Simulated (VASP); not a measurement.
# Ge4MoPt (F-43m) in VASP: notebook

Ge4MoPt is run at these levels: PBE; tasks: single point.

All numbers are computed with VASP 6.6.1; they aren't measurements. Logs are shortened: lines on timing, memory, paths and dates and some standing lists are left out, and cuts for length are marked.

## Step 1: The cell of the first run

It takes space group F-43m (No. 216, cubic). The conventional cell has a = 7.472 Å, b = 7.472 Å, c = 7.472 Å, α = 90.00°, β = 90.00°, γ = 90.00°. Ge (site symmetry 3m) has 6 Ge at 2.63 to 2.65 Å and 3 Pt at 3.10 Å and 3 Mo at 3.10 Å within 3.5 Å. Within 4.1 Å of Mo (site symmetry -43m) lie 12 Ge at 3.10 Å and 4 Pt at 3.24 Å. Pt (site symmetry -43m) has 12 Ge at 3.10 Å and 4 Mo at 3.24 Å within 4.1 Å.

The cell was generated, and may not be a known phase.

## Step 2: Single point, PBE

Input file INCAR:

```
SYSTEM = Ge4MoPt
PREC = Accurate
ENCUT = 500
EDIFF = 1E-6
ISMEAR = 0
SIGMA = 0.2
LREAL = .False.
LASPH = .True.
NELM = 120
ALGO = Normal
ISIF = 2
LWAVE = .False.
LCHARG = .False.
GGA = PE
NBANDS = 49
GGA_COMPAT = .False.
```

Input file KPOINTS:

```
Automatic mesh
0
Gamma
  4 4 4
  0 0 0
```

Input file POSCAR:

```
Ge4MoPt
1.0
    0.0000000000      3.7360750035      3.7360750035
    3.7360750035      0.0000000000      3.7360750035
    3.7360750035      3.7360750035      0.0000000000
Ge Mo Pt
4 1 1
Direct
    0.1253679571      0.1253679571      0.1253679571
    0.1253679571      0.1253679571      0.6238961287
    0.1253679571      0.6238961287      0.1253679571
    0.6238961287      0.1253679571      0.1253679571
    0.7500000000      0.7500000000      0.7500000000
    0.5000000000      0.5000000000      0.5000000000
```

Potentials or basis: VASP PAW PBE potentials, release 64 (Ge_d, Mo_sv, Pt).

Command:

```console
> cat potpaw_PBE.64/Ge_d/POTCAR potpaw_PBE.64/Mo_sv/POTCAR potpaw_PBE.64/Pt/POTCAR > POTCAR
> mpirun -np 1 vasp_std > vasp.out
```

OUTCAR:

```text
SYSTEM = Ge4MoPt
   PREC = Accurate
   ENCUT = 500
   EDIFF = 1E-6
   ISMEAR = 0
   LREAL = .False.
   LASPH = .True.
   NELM = 120
   ISIF = 2
   GGA = PE

 ion  position               nearest neighbor table
   1  0.125  0.125  0.125-   2 2.63   3 2.63   4 2.63   2 2.65   3 2.65   4 2.65   6 3.10   6 3.10
                             6 3.10   5 3.10   5 3.10   5 3.10
   2  0.125  0.125  0.624-   1 2.63   3 2.63   4 2.63   1 2.65   3 2.65   4 2.65   6 3.10   6 3.10
                             6 3.10   5 3.10   5 3.10   5 3.10
   3  0.125  0.624  0.125-   1 2.63   2 2.63   4 2.63   2 2.65   1 2.65   4 2.65   6 3.10   6 3.10
                             6 3.10   5 3.10   5 3.10   5 3.10
   4  0.624  0.125  0.125-   1 2.63   2 2.63   3 2.63   1 2.65   2 2.65   3 2.65   6 3.10   6 3.10
                             6 3.10   5 3.10   5 3.10   5 3.10
   5  0.750  0.750  0.750-   3 3.10   4 3.10   2 3.10   4 3.10   2 3.10   3 3.10   1 3.10   1 3.10
                             1 3.10   2 3.10   3 3.10   4 3.10   6 3.24   6 3.24   6 3.24   6 3.24
   6  0.500  0.500  0.500-   2 3.10   3 3.10   4 3.10   1 3.10   1 3.10   1 3.10   3 3.10   3 3.10
                             4 3.10   2 3.10   2 3.10   4 3.10   5 3.24   5 3.24   5 3.24   5 3.24

  LATTYP: Found a face centered cubic cell.
 ALAT       =     7.4721500070

  Lattice vectors:

 A1 = (   0.0000000000,   3.7360750035,   3.7360750035)
 A2 = (   3.7360750035,   0.0000000000,   3.7360750035)
 A3 = (   3.7360750035,   3.7360750035,   0.0000000000)

Analysis of symmetry for initial positions (statically):
=====================================================================
 Subroutine PRICEL returns:
 Original cell was already a primitive cell.

 Routine SETGRP: Setting up the symmetry group for a
 face centered cubic supercell.

 Subroutine GETGRP returns: Found 24 space group operations
 (whereof 24 operations were pure point group operations)
 out of a pool of 48 trial point group operations.

The static configuration has the point symmetry T_d .

Analysis of symmetry for dynamics (positions and initial velocities):
=====================================================================
 Subroutine PRICEL returns:
 Original cell was already a primitive cell.

 Routine SETGRP: Setting up the symmetry group for a
 face centered cubic supercell.

 Subroutine GETGRP returns: Found 24 space group operations
 (whereof 24 operations were pure point group operations)
 out of a pool of 48 trial point group operations.

The dynamic configuration has the point symmetry T_d .

 Subroutine INISYM returns: Found 24 space group operations
 (whereof 24 operations are pure point group operations),
 and found     1 'primitive' translations

----------------------------------------------------------------------------------------

                                     Primitive cell

  volume of cell :     104.2982

  direct lattice vectors                    reciprocal lattice vectors
     0.000000000  3.736075003  3.736075003    -0.133830290  0.133830290  0.133830290
     3.736075003  0.000000000  3.736075003     0.133830290 -0.133830290  0.133830290
     3.736075003  3.736075003  0.000000000     0.133830290  0.133830290 -0.133830290

  length of vectors
     5.283607940  5.283607940  5.283607940     0.231800861  0.231800861  0.231800861

  position of ions in fractional coordinates (direct lattice)
     0.125367957  0.125367957  0.125367957
     0.125367957  0.125367957  0.623896129
     0.125367957  0.623896129  0.125367957
     0.623896129  0.125367957  0.125367957
     0.750000000  0.750000000  0.750000000
     0.500000000  0.500000000  0.500000000

  ion indices of the primitive-cell ions
   primitive index   ion index
                 1           1
                 2           2
                 3           3
                 4           4
                 5           5
                 6           6

----------------------------------------------------------------------------------------

 KPOINTS: Automatic mesh

Automatic generation of k-mesh.
 Grid dimensions read from file:
 generate k-points for:    4    4    4

 Generating k-lattice:

  Cartesian coordinates                     Fractional coordinates (reciprocal lattice)
    -0.033457572  0.033457572  0.033457572     0.250000000  0.000000000  0.000000000
     0.033457572 -0.033457572  0.033457572     0.000000000  0.250000000  0.000000000
     0.033457572  0.033457572 -0.033457572     0.000000000  0.000000000  0.250000000

  Length of vectors
     0.057950215  0.057950215  0.057950215

  Shift w.r.t. Gamma in fractional coordinates (k-lattice)
     0.000000000  0.000000000  0.000000000

 Subroutine IBZKPT returns following result:
 ===========================================

 Found      8 irreducible k-points:

 Following reciprocal coordinates:
            Coordinates               Weight
  0.000000  0.000000  0.000000      1.000000
  0.250000  0.000000  0.000000      8.000000
  0.500000  0.000000  0.000000      4.000000
  0.250000  0.250000  0.000000      6.000000
  0.500000  0.250000  0.000000     24.000000
 -0.250000  0.250000  0.000000     12.000000
  0.500000  0.500000  0.000000      3.000000
 -0.250000  0.500000  0.250000      6.000000
   k-points           NKPTS =      8   k-points in BZ     NKDIM =      8   number of bands    NBANDS=     49
   number of dos      NEDOS =    301   number of ions     NIONS =      6
   total plane-waves  NPLWV =  64000
   dimension x,y,z NGX =    40 NGY =   40 NGZ =   40
   dimension x,y,z NGXF=    80 NGYF=   80 NGZF=   80
   ions per type =               4   1   1
   NGX,Y,Z   is equivalent  to a cutoff of  12.59, 12.59, 12.59 a.u.
   NGXF,Y,Z  is equivalent  to a cutoff of  25.17, 25.17, 25.17 a.u.
 SYSTEM =  Ge4MoPt
   PREC   = accura    normal or accurate (medium, high low for compatibility)
   ISTART =      0    job   : 0-new  1-cont  2-samecut
   ICHARG =      2    charge: 1-file 2-atom 10-const
   ISPIN  =      1    spin polarized calculation?
   LNONCOLLINEAR =      F non collinear calculations
   LSORBIT =      F    spin-orbit coupling
   LASPH  =      T    aspherical Exc in radial PAW
   ENCUT  =  500.0 eV  36.75 Ry    6.06 a.u.   9.63  9.63  9.63*2*pi/ulx,y,z
   NELM   =    120;   NELMIN=  2; NELMDL= -5     # of ELM steps
   EDIFF  = 0.1E-05   stopping-criterion for ELM
   LREAL  =      F    real-space projection
   EDIFFG = 0.1E-04   stopping-criterion for IOM
   NSW    =      0    number of steps for IOM
   IBRION =     -1    ionic relax: 0-MD 1-quasi-New 2-CG
   NFREE  =      0    steps in history (QN), initial steepest desc. (CG)
   ISIF   =      2    stress and relaxation
   ISYM   =      2    0-nonsym 1-usesym 2-fastsym
   POTIM  = 0.5000    time-step for ionic-motion
   TEBEG  =    0.0;   TEEND  =   0.0 temperature during run
   PSTRESS=    0.0 pullay stress
   NELECT =      80.0000    total number of electrons
   NUPDOWN=      -1.0000    fix difference up-down
   EMIN   =  10.00;   EMAX   =-10.00  energy-range for DOS
   EFERMI =   0.00;   METHOD = LEGACY
   ISMEAR =     0;   SIGMA  =   0.20  broadening in eV -4-tet -1-fermi 0-gaus
   EFERMI_NEDOS =   21; number of points for ismear=-14 and -15
   IALGO  =     38    algorithm
   IMIX   =      4    mixing-type and parameters
     AMIX     =   0.40;   BMIX     =  1.00
     AMIX_MAG =   1.60;   BMIX_MAG =  1.00
  volume/ion in A,a.u.               =      17.38       117.31
  Fermi-wavevector in a.u.,A,eV,Ry     =   1.498578  2.831901 30.555078  2.245735
  Thomas-Fermi vector in A             =   2.610319
   LORBIT       =      0    0 simple, 1 ext, 2 COOP (PROOUT), +10 PAW based schemes
   GGA     = PE    functional components
   LHFCALC =     F    Hartree Fock is set to
   AEXX    =    0.0000 exact exchange contribution
   IVDW    =     0    specifies the selected vdW correction
   LEPSILON=     F    determine dielectric tensor
   LRPA    =     F    only Hartree local field effects (RPA)
 non-spin polarized calculation
 Gauss-broadening in eV      SIGMA  =   0.20
  energy-cutoff  :      500.00
  volume of cell :      104.30
 maximum number of plane-waves:      2685
 NGX is ok and might be reduce to    40
   NGX = 19   NGY = 19   NGZ = 19

 number of electron      80.0000060 magnetization

 Free energy of the ion-electron system (eV)
  ---------------------------------------------------
  ext. energy  EPLUGINS =         0.00000000
  ---------------------------------------------------
  free energy    TOTEN  =       -31.12031790 eV

  energy without entropy =      -30.96681343  energy(sigma->0) =      -31.04356566

 E-fermi :   8.4453     XC(G=0): -12.0308

 val. band max:        8.4378180657   @ k =  -0.2500   0.2500   0.0000
 cond. band min:       8.5238033689   @ k =  -0.2500   0.5000   0.2500
 fundamental gap:      0.0859853032
 Fermi energy:         8.4452651167

 k-point     1 :       0.0000    0.0000    0.0000
  band No.  band energies     occupation
      1     -52.7198      2.00000
      2     -26.7746      2.00000
      3     -26.7746      2.00000
      4     -26.7746      2.00000
      5     -16.6336      2.00000
      6     -16.5312      2.00000
[... 41 lines left out ...]
     48      11.4689      0.00000
     49      13.2089      0.00000

 k-point     2 :       0.2500    0.0000    0.0000
  band No.  band energies     occupation
      1     -52.7197      2.00000
      2     -26.7751      2.00000
      3     -26.7746      2.00000
      4     -26.7746      2.00000
      5     -16.6048      2.00000
      6     -16.5207      2.00000
[... 41 lines left out ...]
     48      13.2615      0.00000
     49      13.6993      0.00000

 k-point     3 :       0.5000    0.0000    0.0000
  band No.  band energies     occupation
      1     -52.7197      2.00000
      2     -26.7756      2.00000
      3     -26.7746      2.00000
      4     -26.7746      2.00000
      5     -16.5785      2.00000
      6     -16.5167      2.00000
[... 41 lines left out ...]
     48      11.2465      0.00000
     49      14.2043      0.00000

 k-point     4 :       0.2500    0.2500    0.0000
  band No.  band energies     occupation
      1     -52.7197      2.00000
      2     -26.7751      2.00000
      3     -26.7747      2.00000
      4     -26.7747      2.00000
      5     -16.5913      2.00000
      6     -16.5265      2.00000
[... 41 lines left out ...]
     48      13.4345      0.00000
     49      13.5518      0.00000

 k-point     5 :       0.5000    0.2500    0.0000
  band No.  band energies     occupation
      1     -52.7197      2.00000
      2     -26.7754      2.00000
      3     -26.7749      2.00000
      4     -26.7747      2.00000
      5     -16.5520      2.00000
      6     -16.5070      2.00000
[... 41 lines left out ...]
     48      13.5229      0.00000
     49      13.7500      0.00000

 k-point     6 :      -0.2500    0.2500    0.0000
  band No.  band energies     occupation
      1     -52.7197      2.00000
      2     -26.7753      2.00000
      3     -26.7750      2.00000
      4     -26.7746      2.00000
      5     -16.5669      2.00000
      6     -16.5099      2.00000
[... 41 lines left out ...]
     48      13.1369      0.00000
     49      13.8408      0.00000

 k-point     7 :       0.5000    0.5000    0.0000
  band No.  band energies     occupation
      1     -52.7197      2.00000
      2     -26.7756      2.00000
      3     -26.7748      2.00000
      4     -26.7748      2.00000
      5     -16.5310      2.00000
      6     -16.5292      2.00000
[... 41 lines left out ...]
     48      12.3350      0.00000
     49      13.3101      0.00000

 k-point     8 :      -0.2500    0.5000    0.2500
  band No.  band energies     occupation
      1     -52.7197      2.00000
      2     -26.7752      2.00000
      3     -26.7752      2.00000
      4     -26.7749      2.00000
      5     -16.5050      2.00000
      6     -16.5006      2.00000
[... 41 lines left out ...]
     48      13.7998      0.00000
     49      13.9337      0.00000

------------------------ aborting loop because EDIFF is reached ----------------------------------------

  FORCE on cell =-STRESS in cart. coord.  units (eV):
  Direction    XX          YY          ZZ          XY          YZ          ZX
  --------------------------------------------------------------------------------------
  -------------------------------------------------------------------------------------
  Total       -0.4245509     -0.4245509     -0.4245509      0.0000000     -0.0000000      0.0000000
  in kB       -6.5217424     -6.5217424     -6.5217424      0.0000000     -0.0000000      0.0000000
  external PRESSURE =      -6.5217424 kB  Pullay stress =       0.0000000 kB

 VOLUME and BASIS-vectors are now :
 -----------------------------------------------------------------------------
  energy-cutoff  :      500.00
  volume of cell :      104.30
      direct lattice vectors                 reciprocal lattice vectors
     0.000000000  3.736075003  3.736075003    -0.133830290  0.133830290  0.133830290
     3.736075003  0.000000000  3.736075003     0.133830290 -0.133830290  0.133830290
     3.736075003  3.736075003  0.000000000     0.133830290  0.133830290 -0.133830290

 POSITION                                       TOTAL-FORCE (eV/Angst)
 -----------------------------------------------------------------------------------
      0.93677      0.93677      0.93677        -0.006089     -0.006089     -0.006089
      2.79931      2.79931      0.93677         0.006089      0.006089     -0.006089
      2.79931      0.93677      2.79931         0.006089     -0.006089      0.006089
      0.93677      2.79931      2.79931        -0.006089      0.006089      0.006089
      5.60411      5.60411      5.60411        -0.000000     -0.000000     -0.000000
      3.73608      3.73608      3.73608        -0.000000     -0.000000     -0.000000
 -----------------------------------------------------------------------------------
    total drift:                                0.000000      0.000000     -0.000000

  FREE ENERGIE OF THE ION-ELECTRON SYSTEM (eV)
  ---------------------------------------------------
  free  energy   TOTEN  =       -31.1203178984 eV

  energy  without entropy=      -30.9668134272  energy(sigma->0) =      -31.04356566
```

Wall time 65 s (1 thread of Intel Xeon (Emerald Rapids), shared host); peak memory 0.25 GiB.

What came out:

```
Free energy            : -31.1203 eV
Pressure               : -0.7 GPa
Largest force          : 0.011 eV/Å
Band gap on the k mesh : zero (bands 40 and 41 overlap by 0.27 eV)
```

Forces in eV/Å, atoms in the order of the input:
```
Ge  -0.006 -0.006 -0.006
Ge   0.006  0.006 -0.006
Ge   0.006 -0.006  0.006
Ge  -0.006  0.006  0.006
Mo   0.000  0.000  0.000
Pt   0.000  0.000  0.000
```

Caveat: the k points lie up to 0.36 Å⁻¹ apart; spin-orbit coupling is left out, which moves the levels of the heavy elements.

(Continued in part 2 of 2.)

The gap in the log of VASP goes by the Fermi energy; the results here count the filled bands.